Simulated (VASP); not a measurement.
# Ho3N (Fmmm) in VASP: relaxation of cell and atoms with PBE

Aim: the relaxation of cell and atoms of Ho3N with PBE.

All numbers are computed with VASP 6.6.1; they aren't measurements. Logs are shortened: lines on timing, memory, paths and dates and some standing lists are left out, and cuts for length are marked.

### 1 The cell of the first run

The structure is orthorhombic, space group Fmmm (No. 69). The conventional cell has a = 5.076 Å, b = 7.703 Å, c = 9.365 Å, α = 90.00°, β = 90.00°, γ = 90.00°. Within 3.1 Å of Ho (site symmetry mmm) lie 6 Ho at 2.31 to 2.97 Å and 2 N at 2.54 Å. Within 2.1 Å of Ho (site symmetry m2m) lie 1 N at 1.54 Å. Within 2.1 Å of N (site symmetry mmm) lie 2 Ho at 1.54 Å.

The cell was generated, and may not be a known phase.

### 2 Relaxation of cell and atoms, PBE

INCAR

```
SYSTEM = Ho3N
PREC     = Accurate       ! precision mode
ENCUT    = 600            ! plane-wave cutoff, eV
EDIFF    = 1E-7           ! SCF threshold, eV
ISMEAR   = 0              ! smearing method
SIGMA    = 0.2            ! smearing width, eV
LREAL    = .FALSE.        ! projectors in reciprocal space
LASPH    = .TRUE.         ! aspherical terms in the spheres
NELM     = 200            ! most SCF steps
ALGO     = Normal         ! electronic algorithm
ISIF     = 3              ! what is computed and relaxed
LWAVE    = .FALSE.        ! write WAVECAR
LCHARG   = .FALSE.        ! write CHGCAR
GGA      = PE             ! functional
IBRION   = 2              ! ionic algorithm
NSW      = 36             ! ionic steps
EDIFFG   = -0.08          ! ionic threshold
GGA_COMPAT= .FALSE.      
NELMIN   = 4            
LMAXMIX  = 6              ! l up to which the mixer works
```

KPOINTS

```
Automatic mesh
0
G
  5 5 5
  0 0 0
```

POSCAR

```
Ho3N
1.0
    0.0000000000      3.8513475000      4.6823147400
    2.5378967700      0.0000000000      4.6823147400
    2.5378967700      3.8513475000      0.0000000000
Ho N
3 1
Direct
    0.0000000000      0.0000000000      0.0000000000
    0.2998920900      0.7001079100      0.2998920900
    0.7001079100      0.2998920900      0.7001079100
    0.5000000000      0.5000000000      0.5000000000
```

Potentials or basis: VASP PAW PBE potentials, release 64 (Ho_3, N), 4f in core.

The run is started by

```bash
cat potpaw_PBE.64/Ho_3/POTCAR potpaw_PBE.64/N/POTCAR > POTCAR
mpirun -np 1 vasp_std > vasp.out
```

OUTCAR:

```text
SYSTEM = Ho3N
   PREC = Accurate
   ENCUT = 600
   EDIFF = 1E-7
   ISMEAR = 0
   LREAL = .FALSE.
   LASPH = .TRUE.
   NELM = 200
   ISIF = 3
   GGA = PE
   IBRION = 2
   NSW = 36
   EDIFFG = -0.08
   NELMIN = 4

 ion  position               nearest neighbor table
   1  0.000  0.000  0.000-   2 2.31   3 2.31   4 2.54   4 2.54   2 2.97   3 2.97   2 2.97   3 2.97

   2  0.300  0.700  0.300-   4 1.54   1 2.31   3 2.65   3 2.65   1 2.97   1 2.97   3 3.08
   3  0.700  0.300  0.700-   4 1.54   1 2.31   2 2.65   2 2.65   1 2.97   1 2.97   2 3.08
   4  0.500  0.500  0.500-   2 1.54   3 1.54   1 2.54   1 2.54

  LATTYP: Found a face centered orthorhombic cell.
 ALAT       =     5.0757935400
 B/A-ratio  =     1.5175351281
 C/A-ratio  =     1.8449587057

  Lattice vectors:

 A1 = (   0.0000000000,   3.8513475000,   4.6823147400)
 A2 = (   2.5378967700,   0.0000000000,   4.6823147400)
 A3 = (   2.5378967700,   3.8513475000,   0.0000000000)

Analysis of symmetry for initial positions (statically):
=====================================================================
 Subroutine PRICEL returns:
 Original cell was already a primitive cell.

 Routine SETGRP: Setting up the symmetry group for a
 face centered orthorhombic supercell.

 Subroutine GETGRP returns: Found  8 space group operations
 (whereof  8 operations were pure point group operations)
 out of a pool of  8 trial point group operations.

The static configuration has the point symmetry D_2h.

Analysis of symmetry for dynamics (positions and initial velocities):
=====================================================================
 Subroutine PRICEL returns:
 Original cell was already a primitive cell.

 Routine SETGRP: Setting up the symmetry group for a
 face centered orthorhombic supercell.

 Subroutine GETGRP returns: Found  8 space group operations
 (whereof  8 operations were pure point group operations)
 out of a pool of  8 trial point group operations.

The dynamic configuration has the point symmetry D_2h.

 Subroutine INISYM returns: Found  8 space group operations
 (whereof  8 operations are pure point group operations),
 and found     1 'primitive' translations

----------------------------------------------------------------------------------------

                                     Primitive cell

  volume of cell :      91.5329

  direct lattice vectors                    reciprocal lattice vectors
     0.000000000  3.851347500  4.682314740    -0.197013529  0.129824691  0.106784791
     2.537896770  0.000000000  4.682314740     0.197013529 -0.129824691  0.106784791
     2.537896770  3.851347500  0.000000000     0.197013529  0.129824691 -0.106784791

  length of vectors
     6.062750934  5.325879396  4.612352716     0.258982186  0.258982186  0.258982186
[... 71 lines left out ...]
   dimension x,y,z NGXF=    96 NGYF=   96 NGZF=   80
   ions per type =               3   1
   NGX,Y,Z   is equivalent  to a cutoff of  13.16, 14.98, 14.42 a.u.
   NGXF,Y,Z  is equivalent  to a cutoff of  26.32, 29.97, 28.83 a.u.
 SYSTEM =  Ho3N
   PREC   = accura    normal or accurate (medium, high low for compatibility)
   ISTART =      0    job   : 0-new  1-cont  2-samecut
   ICHARG =      2    charge: 1-file 2-atom 10-const
   ISPIN  =      1    spin polarized calculation?
   LNONCOLLINEAR =      F non collinear calculations
   LSORBIT =      F    spin-orbit coupling
   LASPH  =      T    aspherical Exc in radial PAW
   ENCUT  =  600.0 eV  44.10 Ry    6.64 a.u.  12.11 10.64  9.21*2*pi/ulx,y,z
   NELM   =    200;   NELMIN=  4; NELMDL= -5     # of ELM steps
   EDIFF  = 0.1E-06   stopping-criterion for ELM
   LREAL  =      F    real-space projection
   EDIFFG = -.8E-01   stopping-criterion for IOM
   NSW    =     36    number of steps for IOM
   IBRION =      2    ionic relax: 0-MD 1-quasi-New 2-CG
   NFREE  =      1    steps in history (QN), initial steepest desc. (CG)
   ISIF   =      3    stress and relaxation
   ISYM   =      2    0-nonsym 1-usesym 2-fastsym
   POTIM  = 0.5000    time-step for ionic-motion
   TEBEG  =    0.0;   TEEND  =   0.0 temperature during run
   PSTRESS=    0.0 pullay stress
   NELECT =      32.0000    total number of electrons
   NUPDOWN=      -1.0000    fix difference up-down
   EMIN   =  10.00;   EMAX   =-10.00  energy-range for DOS
   EFERMI =   0.00;   METHOD = LEGACY
   ISMEAR =     0;   SIGMA  =   0.20  broadening in eV -4-tet -1-fermi 0-gaus
   EFERMI_NEDOS =   21; number of points for ismear=-14 and -15
   IALGO  =     38    algorithm
   IMIX   =      4    mixing-type and parameters
     AMIX     =   0.40;   BMIX     =  1.00
     AMIX_MAG =   1.60;   BMIX_MAG =  1.00
  volume/ion in A,a.u.               =      22.88       154.42
  Fermi-wavevector in a.u.,A,eV,Ry     =   1.153274  2.179371 18.096297  1.330040
  Thomas-Fermi vector in A             =   2.289919
   LORBIT       =      0    0 simple, 1 ext, 2 COOP (PROOUT), +10 PAW based schemes
   GGA     = PE    functional components
   LHFCALC =     F    Hartree Fock is set to
   AEXX    =    0.0000 exact exchange contribution
   IVDW    =     0    specifies the selected vdW correction
   LEPSILON=     F    determine dielectric tensor
   LRPA    =     F    only Hartree local field effects (RPA)
 conjugate gradient relaxation of ions
 non-spin polarized calculation
 Gauss-broadening in eV      SIGMA  =   0.20
  energy-cutoff  :      600.00
  volume of cell :       91.53
 maximum number of plane-waves:      3075
   NGX = 25   NGY = 21   NGZ = 19

--------------------------------------- Ionic step        1  -------------------------------------------

 number of electron      32.0000000 magnetization

 Free energy of the ion-electron system (eV)
  ---------------------------------------------------
  ext. energy  EPLUGINS =         0.00000000
  ---------------------------------------------------
  free energy    TOTEN  =        -1.76859113 eV

  energy without entropy =       -1.73042675  energy(sigma->0) =       -1.74950894

 E-fermi :   2.7734     XC(G=0):  -9.6580

 val. band max:        2.7361879054   @ k =  -0.4000   0.0000   0.4000
 cond. band min:       2.7869439865   @ k =   0.0000   0.0000   0.0000
 fundamental gap:      0.0507560811
 Fermi energy:         2.7733949581
[... 1782 lines left out ...]
     19       3.9105      0.00000
     20       3.9392      0.00000

 [... further k-points ...]

[... ionic steps 4 to 18 ...]

--------------------------------------- Ionic step       19  -------------------------------------------

 number of electron      31.9999998 magnetization

------------------------ aborting loop because EDIFF is reached ----------------------------------------
[... 71 lines left out ...]
--------------------------------------- Ionic step       21  -------------------------------------------

 number of electron      31.9999999 magnetization

 Free energy of the ion-electron system (eV)
  ---------------------------------------------------
  ext. energy  EPLUGINS =         0.00000000
  ---------------------------------------------------
  free energy    TOTEN  =       -20.06372078 eV

  energy without entropy =      -19.96946203  energy(sigma->0) =      -20.01659140

 E-fermi :   3.3753     XC(G=0): -10.3219

 val. band max:        3.3528448270   @ k =  -0.2000   0.4000   0.2000
 cond. band min:       3.3763745962   @ k =   0.4000   0.2000   0.0000
 fundamental gap:      0.0235297692
 Fermi energy:         3.3752852178
[... 583 lines left out ...]
  FREE ENERGIE OF THE ION-ELECTRON SYSTEM (eV)
  ---------------------------------------------------
  free  energy   TOTEN  =       -20.0637207829 eV

  energy  without entropy=      -19.9694620258  energy(sigma->0) =      -20.01659140

 reached required accuracy - stopping structural energy minimisation
```

Wall time 22 min (1 thread of Intel Xeon Platinum 8488C (Sapphire Rapids), shared host); peak memory 0.37 GiB.

Results:

```yaml
Free_energy: -20.0637 eV
Relaxed_volume: 22.83 Å³/atom
Relaxed_cell: a = 8.488 Å, b = 3.348 Å, c = 8.485 Å, α = 78.69°, β = 22.75°, γ = 78.56°
Space_group_after_relaxing_to_0.1_Å: I4/mmm (No. 139)
Energy_gained_by_relaxing: 4573.8 meV/atom
Ionic_steps: 21
Pressure_after_relaxing: 0.1 GPa
Largest_force_after_relaxing: 0.032 eV/Å
Band_gap_on_the_k_mesh: zero (bands 16 and 17 overlap by 1.11 eV)
```

Forces in eV/Å, atoms in the order of the input:
```
Ho   0.000  0.000  0.000
Ho   0.000 -0.032  0.000
Ho   0.000  0.032  0.000
N    0.000  0.000  0.000
```

The path:
| step | energy change (eV) | largest force (eV/Å) | pressure (GPa) | volume (Å³) |
| --- | --- | --- | --- | --- |
| 1 | 0.0000 | 28.5855 | 95.44 | 91.53 |
| 2 | -1.0638 | 1.3745 | -8.09 | 292.41 |
| 3 | -3.4080 | 1.9542 | -6.86 | 265.59 |
| 4 | -4.5736 | 2.4147 | -6.33 | 250.01 |
| 5 | -7.0167 | 4.0188 | -4.82 | 206.54 |
| 6 | -5.2151 | 13.5610 | 14.17 | 147.22 |
| 7 | -5.8036 | 6.9268 | -1.83 | 201.88 |
| 8 | -11.0905 | 1.4574 | -9.85 | 182.45 |
| 9 | -11.0580 | 1.5213 | -9.83 | 183.37 |
| 10 | -12.6177 | 1.8531 | 6.79 | 120.34 |
| 11 | -13.1316 | 2.0242 | -2.50 | 136.45 |
| 12 | -15.0976 | 1.6922 | 1.12 | 109.53 |
| 13 | -15.2024 | 1.2813 | 4.27 | 101.00 |
| 14 | -17.1984 | 0.3303 | 2.25 | 92.94 |
| 15 | -17.6800 | 1.5130 | 4.30 | 88.33 |
| 16 | -17.6999 | 1.8793 | 5.61 | 86.94 |
| 17 | -18.1607 | 0.8728 | -2.13 | 94.67 |
| 18 | -18.1746 | 0.6588 | -3.42 | 96.25 |
| 19 | -18.2852 | 0.2873 | -0.57 | 92.38 |
| 20 | -18.2856 | 0.2631 | -0.37 | 92.15 |
| 21 | -18.2951 | 0.0325 | 0.09 | 91.34 |

Final structure:
```xyz
4
Lattice="0.0000 8.1497 2.3742 2.3603 0.0000 2.3742 2.3603 8.1497 0.0000" Properties=species:S:1:pos:R:3 pbc="T T T"
Ho    0.0000    0.0000    0.0000
Ho    2.3603    3.0006    2.3742
Ho    2.3603   13.2987    2.3742
N     2.3603    8.1497    2.3742
```

Caveat: a cell axis changed by over 15 % at a fixed basis, so the end point is rough; spin-orbit coupling is left out, which moves the levels of the heavy elements; the 4f electrons are frozen in the core, so they carry no moment and show no levels; the run has no spin polarisation; the relaxation stopped at a loose force limit of 0.08 eV/Å, so its end isn't a converged minimum. Spin polarisation is off, so any magnetic state and its effect on volume and gap are missing.

The gap in the log of VASP goes by the Fermi energy; the results here count the filled bands.